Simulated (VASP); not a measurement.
# Si3Ge (P1) in VASP: single point with PBEsol

Aim: the single point of Si3Ge with PBEsol.

Everything below comes from runs of VASP 6.6.1. Logs are shortened: lines on timing, memory, paths and dates and some standing lists are left out, and cuts for length are marked.

### 1 The cell of the first run

The typed cell holds 16 atoms: a = 7.776 Å, b = 7.776 Å, c = 5.484 Å, α = 90.00°, β = 90.00°, γ = 90.00°.

### 2 Single point, PBEsol

Contents of INCAR:

```
PREC     = Accurate       # precision mode
ENCUT    = 520            # plane-wave cutoff, eV
EDIFF    = 1E-7           # SCF threshold, eV
ISMEAR   = -1             # smearing method
SIGMA    = 0.02           # smearing width, eV
LREAL    = Auto         
LASPH    = T              # aspherical terms in the spheres
NELM     = 100            # most SCF steps
ALGO     = Normal         # electronic algorithm
ISIF     = 2              # what is computed and relaxed
LWAVE    = F              # write WAVECAR
LCHARG   = F              # write CHGCAR
GGA      = PS             # functional
NBANDS   = 66             # bands
```

Contents of KPOINTS:

```
regular mesh
0
Gamma
  2 2 2
```

Contents of POSCAR:

```
Si3Ge
1.0
    7.7761932354      0.0000000000      0.0000000000
    0.0000000000      7.7761932354      0.0000000000
    0.0000000000      0.0000000000      5.4836775972
Si Ge
12 4
Direct
    0.2545115508      0.0110116862      0.7736778694
    0.2469906472      0.2623858408      0.0018722837
    0.0035359204      0.2457132870      0.2537100286
    0.2405954872      0.4969007177      0.7430101292
    0.2524033213      0.7481601632      0.0026553348
   -0.0001458297      0.7487748598      0.2291281677
    0.7575924134     -0.0046687369      0.7374616630
    0.7561555921      0.2387277353      0.0013246585
    0.5035564165      0.2603064171      0.2443068500
    0.7384461556      0.4874572796      0.7695288290
    0.7426363807      0.7486560356      0.0006041566
    0.4936762608      0.7499129489      0.2465009979
    0.0193605014     -0.0117242457      0.4982674403
   -0.0164674406      0.5058866056      0.4901788904
    0.5013561111      0.0045928643      0.5077070908
    0.4996353463      0.5038208133      0.5023845679
```

Potentials or basis: VASP PAW PBE potentials, release 64 (Si, Ge_d).

Run with:

```console
$ cat potpaw_PBE.64/Si/POTCAR potpaw_PBE.64/Ge_d/POTCAR > POTCAR
$ mpirun -np 1 vasp_std > vasp.out
```

OUTCAR:

```text
PREC = Accurate
   ENCUT = 520
   EDIFF = 1E-7
   ISMEAR = -1
   LREAL = Auto
   LASPH = T
   NELM = 100
   ISIF = 2
   GGA = PS

 ion  position               nearest neighbor table
   1  0.255  0.011  0.774-   2 2.32  13 2.38   5 2.40  15 2.41
   2  0.247  0.262  0.002-   4 2.31   1 2.32   3 2.35   9 2.40
   3  0.004  0.246  0.254-   2 2.35   8 2.37  14 2.41  13 2.41
   4  0.241  0.497  0.743-   2 2.31  16 2.41   5 2.42  14 2.43
   5  0.252  0.748  0.003-  12 2.30   6 2.32   1 2.40   4 2.42
   6  1.000  0.749  0.229-   5 2.32  11 2.36  14 2.37  13 2.38
[... 8 lines left out ...]
  15  0.501  0.005  0.508-   7 2.36   1 2.41  12 2.44   9 2.46
  16  0.500  0.504  0.502-   9 2.36  10 2.37  12 2.37   4 2.41

  LATTYP: Found a simple tetragonal cell.
 ALAT       =     7.7761932354
 C/A-ratio  =     0.7051879282

  Lattice vectors:

 A1 = (   7.7761932354,   0.0000000000,   0.0000000000)
 A2 = (   0.0000000000,   7.7761932354,   0.0000000000)
 A3 = (   0.0000000000,   0.0000000000,   5.4836775972)

Analysis of symmetry for initial positions (statically):
=====================================================================
 Subroutine PRICEL returns:
 Original cell was already a primitive cell.

 Routine SETGRP: Setting up the symmetry group for a
 simple tetragonal supercell.

 Subroutine GETGRP returns: Found  1 space group operations
 (whereof  1 operations were pure point group operations)
 out of a pool of 16 trial point group operations.

The static configuration has the point symmetry C_1 .

Analysis of symmetry for dynamics (positions and initial velocities):
=====================================================================
 Subroutine PRICEL returns:
 Original cell was already a primitive cell.

 Routine SETGRP: Setting up the symmetry group for a
 simple tetragonal supercell.

 Subroutine GETGRP returns: Found  1 space group operations
 (whereof  1 operations were pure point group operations)
 out of a pool of 16 trial point group operations.

The dynamic configuration has the point symmetry C_1 .

 Subroutine INISYM returns: Found  1 space group operations
 (whereof  1 operations are pure point group operations),
 and found     1 'primitive' translations

----------------------------------------------------------------------------------------

                                     Primitive cell

  volume of cell :     331.5935

  direct lattice vectors                    reciprocal lattice vectors
     7.776193235  0.000000000  0.000000000     0.128597627  0.000000000  0.000000000
     0.000000000  7.776193235  0.000000000     0.000000000  0.128597627  0.000000000
     0.000000000  0.000000000  5.483677597     0.000000000  0.000000000  0.182359371

  length of vectors
     7.776193235  7.776193235  5.483677597     0.128597627  0.128597627  0.182359371

  position of ions in fractional coordinates (direct lattice)
     0.254511551  0.011011686  0.773677869
     0.246990647  0.262385841  0.001872284
     0.003535920  0.245713287  0.253710029
     0.240595487  0.496900718  0.743010129
     0.252403321  0.748160163  0.002655335
     0.999854170  0.748774860  0.229128168
[... 8 lines left out ...]
     0.501356111  0.004592864  0.507707091
     0.499635346  0.503820813  0.502384568

  ion indices of the primitive-cell ions
   primitive index   ion index
                 1           1
                 2           2
                 3           3
                 4           4
                 5           5
                 6           6
[... 8 lines left out ...]
                15          15
                16          16

----------------------------------------------------------------------------------------

 KPOINTS: regular mesh

Automatic generation of k-mesh.
 Grid dimensions read from file:
 generate k-points for:    2    2    2

 Generating k-lattice:

  Cartesian coordinates                     Fractional coordinates (reciprocal lattice)
     0.064298814  0.000000000  0.000000000     0.500000000  0.000000000  0.000000000
     0.000000000  0.064298814  0.000000000     0.000000000  0.500000000  0.000000000
     0.000000000  0.000000000  0.091179686     0.000000000  0.000000000  0.500000000

  Length of vectors
     0.064298814  0.064298814  0.091179686

  Shift w.r.t. Gamma in fractional coordinates (k-lattice)
     0.000000000  0.000000000  0.000000000

 Subroutine IBZKPT returns following result:
 ===========================================

 Found      8 irreducible k-points:

 Following reciprocal coordinates:
            Coordinates               Weight
  0.000000  0.000000  0.000000      1.000000
  0.500000  0.000000  0.000000      1.000000
  0.000000  0.500000  0.000000      1.000000
  0.500000  0.500000  0.000000      1.000000
  0.000000  0.000000  0.500000      1.000000
  0.500000  0.000000  0.500000      1.000000
  0.000000  0.500000  0.500000      1.000000
  0.500000  0.500000  0.500000      1.000000
   k-points           NKPTS =      8   k-points in BZ     NKDIM =      8   number of bands    NBANDS=     66
   number of dos      NEDOS =    301   number of ions     NIONS =     16
   total plane-waves  NPLWV = 151200
   dimension x,y,z NGX =    60 NGY =   60 NGZ =   42
   dimension x,y,z NGXF=   120 NGYF=  120 NGZF=   84
   ions per type =              12   4
   NGX,Y,Z   is equivalent  to a cutoff of  12.83, 12.83, 12.73 a.u.
   NGXF,Y,Z  is equivalent  to a cutoff of  25.65, 25.65, 25.47 a.u.
 SYSTEM =  unknown system
   PREC   = accura    normal or accurate (medium, high low for compatibility)
   ISTART =      0    job   : 0-new  1-cont  2-samecut
   ICHARG =      2    charge: 1-file 2-atom 10-const
   ISPIN  =      1    spin polarized calculation?
   LNONCOLLINEAR =      F non collinear calculations
   LSORBIT =      F    spin-orbit coupling
   LASPH  =      T    aspherical Exc in radial PAW
   ENCUT  =  520.0 eV  38.22 Ry    6.18 a.u.  14.46 14.46 10.20*2*pi/ulx,y,z
   NELM   =    100;   NELMIN=  2; NELMDL= -5     # of ELM steps
   EDIFF  = 0.1E-06   stopping-criterion for ELM
   LREAL  =      T    real-space projection
   EDIFFG = 0.1E-05   stopping-criterion for IOM
   NSW    =      0    number of steps for IOM
   IBRION =     -1    ionic relax: 0-MD 1-quasi-New 2-CG
   NFREE  =      0    steps in history (QN), initial steepest desc. (CG)
   ISIF   =      2    stress and relaxation
   ISYM   =      2    0-nonsym 1-usesym 2-fastsym
   POTIM  = 0.5000    time-step for ionic-motion
   TEBEG  =    0.0;   TEEND  =   0.0 temperature during run
   PSTRESS=    0.0 pullay stress
   NELECT =     104.0000    total number of electrons
   NUPDOWN=      -1.0000    fix difference up-down
   EMIN   =  10.00;   EMAX   =-10.00  energy-range for DOS
   EFERMI =   0.00;   METHOD = LEGACY
   ISMEAR =    -1;   SIGMA  =   0.02  broadening in eV -4-tet -1-fermi 0-gaus
   EFERMI_NEDOS =   21; number of points for ismear=-14 and -15
   IALGO  =     38    algorithm
   IMIX   =      4    mixing-type and parameters
     AMIX     =   0.40;   BMIX     =  1.00
     AMIX_MAG =   1.60;   BMIX_MAG =  1.00
  volume/ion in A,a.u.               =      20.72       139.86
  Fermi-wavevector in a.u.,A,eV,Ry     =   1.112288  2.101920 16.832920  1.237185
  Thomas-Fermi vector in A             =   2.248861
   LORBIT       =      0    0 simple, 1 ext, 2 COOP (PROOUT), +10 PAW based schemes
   GGA     = PS    functional components
   LHFCALC =     F    Hartree Fock is set to
   AEXX    =    0.0000 exact exchange contribution
   IVDW    =     0    specifies the selected vdW correction
   LEPSILON=     F    determine dielectric tensor
   LRPA    =     F    only Hartree local field effects (RPA)
 non-spin polarized calculation
  energy-cutoff  :      520.00
  volume of cell :      331.59
 maximum number of plane-waves:      8952
 NGX is ok and might be reduce to    60
   NGX = 29   NGY = 29   NGZ = 21

 number of electron     104.0000004 magnetization

 Free energy of the ion-electron system (eV)
  ---------------------------------------------------
  ext. energy  EPLUGINS =         0.00000000
  ---------------------------------------------------
  free energy    TOTEN  =       -87.62332427 eV

  energy without entropy =      -87.62248533  energy(sigma->0) =      -87.62290480

 E-fermi :   5.6573     XC(G=0):  -9.7051

 val. band max:        5.5742799034   @ k =   0.0000   0.0000   0.0000
 cond. band min:       5.7395754889   @ k =   0.0000   0.0000   0.0000
 fundamental gap:      0.1652955855
 Fermi energy:         5.6573441888

 k-point     1 :       0.0000    0.0000    0.0000
  band No.  band energies     occupation
      1     -18.7124      2.00000
      2     -18.7065      2.00000
      3     -18.6965      2.00000
      4     -18.6841      2.00000
      5     -18.6762      2.00000
      6     -18.6755      2.00000
[... 56 lines left out ...]
     63       7.9771      0.00000
     64       8.0197      0.00000

 k-point     2 :       0.5000    0.0000    0.0000
  band No.  band energies     occupation
      1     -18.7124      2.00000
      2     -18.7065      2.00000
      3     -18.6964      2.00000
      4     -18.6841      2.00000
      5     -18.6762      2.00000
      6     -18.6755      2.00000
[... 56 lines left out ...]
     63       8.2344      0.00000
     64       8.3431      0.00000

 k-point     3 :       0.0000    0.5000    0.0000
  band No.  band energies     occupation
      1     -18.7124      2.00000
      2     -18.7065      2.00000
      3     -18.6964      2.00000
      4     -18.6841      2.00000
      5     -18.6762      2.00000
      6     -18.6755      2.00000
[... 324 lines left out ...]
     63       8.6940      0.00000
     64       8.7603      0.00000

 k-point     8 :       0.5000    0.5000    0.5000
  band No.  band energies     occupation
      1     -18.7123      2.00000
      2     -18.7065      2.00000
      3     -18.6962      2.00000
      4     -18.6839      2.00000
      5     -18.6762      2.00000
      6     -18.6755      2.00000
[... 56 lines left out ...]
     63      10.0432      0.00000
     64      10.0474      0.00000
 [bands above 64 left out]

------------------------ aborting loop because EDIFF is reached ----------------------------------------

  FORCE on cell =-STRESS in cart. coord.  units (eV):
  Direction    XX          YY          ZZ          XY          YZ          ZX
  --------------------------------------------------------------------------------------
  -------------------------------------------------------------------------------------
  Total        0.6566820      0.0932017     -2.7789753     -0.1525998     -0.3912963      0.8486268
  in kB        3.1729241      0.4503277    -13.4273176     -0.7373244     -1.8906465      4.1003538
  external PRESSURE =      -3.2680219 kB  Pullay stress =       0.0000000 kB

 VOLUME and BASIS-vectors are now :
 -----------------------------------------------------------------------------
  energy-cutoff  :      520.00
  volume of cell :      331.59
      direct lattice vectors                 reciprocal lattice vectors
     7.776193235  0.000000000  0.000000000     0.128597627  0.000000000  0.000000000
     0.000000000  7.776193235  0.000000000     0.000000000  0.128597627  0.000000000
     0.000000000  0.000000000  5.483677597     0.000000000  0.000000000  0.182359371

 POSITION                                       TOTAL-FORCE (eV/Angst)
 -----------------------------------------------------------------------------------
      1.97913      0.08563      4.24260         0.278278     -0.730427     -0.132810
      1.92065      2.04036      0.01027         0.278137     -0.191547      0.450212
      0.02750      1.91071      1.39126        -0.175071      0.128611     -0.052001
      1.87092      3.86400      4.07443        -0.021744      0.795459     -0.158350
      1.96274      5.81784      0.01456        -0.245264     -0.114478     -0.809235
      7.77506      5.82262      1.25647        -0.213810     -0.015914      0.234521
[... 8 lines left out ...]
      3.89864      0.03572      2.78410        -0.309944      0.150059     -0.607772
      3.88526      3.91781      2.75492        -0.333915     -0.100384      0.129439
 -----------------------------------------------------------------------------------
    total drift:                                0.003054     -0.005649     -0.000088

  FREE ENERGIE OF THE ION-ELECTRON SYSTEM (eV)
  ---------------------------------------------------
  free  energy   TOTEN  =       -87.6233242695 eV

  energy  without entropy=      -87.6224853282  energy(sigma->0) =      -87.62290480
```

Wall time 2.1 min (1 thread of AMD EPYC 9R45 (Zen 5), shared host); peak memory 0.39 GiB.

Results:

* Free energy: -87.6233 eV
* Pressure: -0.3 GPa
* Largest force: 1.028 eV/Å
* Band gap on the k mesh: 0.17 eV

Forces in eV/Å, atoms in the order of the input:
```
Si   0.278 -0.730 -0.133
Si   0.278 -0.192  0.450
Si  -0.175  0.129 -0.052
Si  -0.022  0.795 -0.158
Si  -0.245 -0.114 -0.809
Si  -0.214 -0.016  0.235
Si   0.169 -0.191  0.524
Si  -0.090 -0.316  0.132
Si  -0.125 -0.723 -0.145
Si   0.622  0.775 -0.262
Si   0.114  0.064 -0.384
Si   0.482  0.478  0.520
Ge  -0.554  0.447  0.028
Ge   0.126 -0.455  0.533
Ge  -0.310  0.150 -0.608
Ge  -0.334 -0.100  0.129
```

Stress tensor (GPa, compression positive):
```
 0.32 -0.07  0.41
-0.07  0.05 -0.19
 0.41 -0.19 -1.34
```

Caveat: the k points lie up to 0.57 Å⁻¹ apart; the atoms stand as in a frame of molecular dynamics; the PAW data sets were made with another functional, which shifts forces and pressure a little.
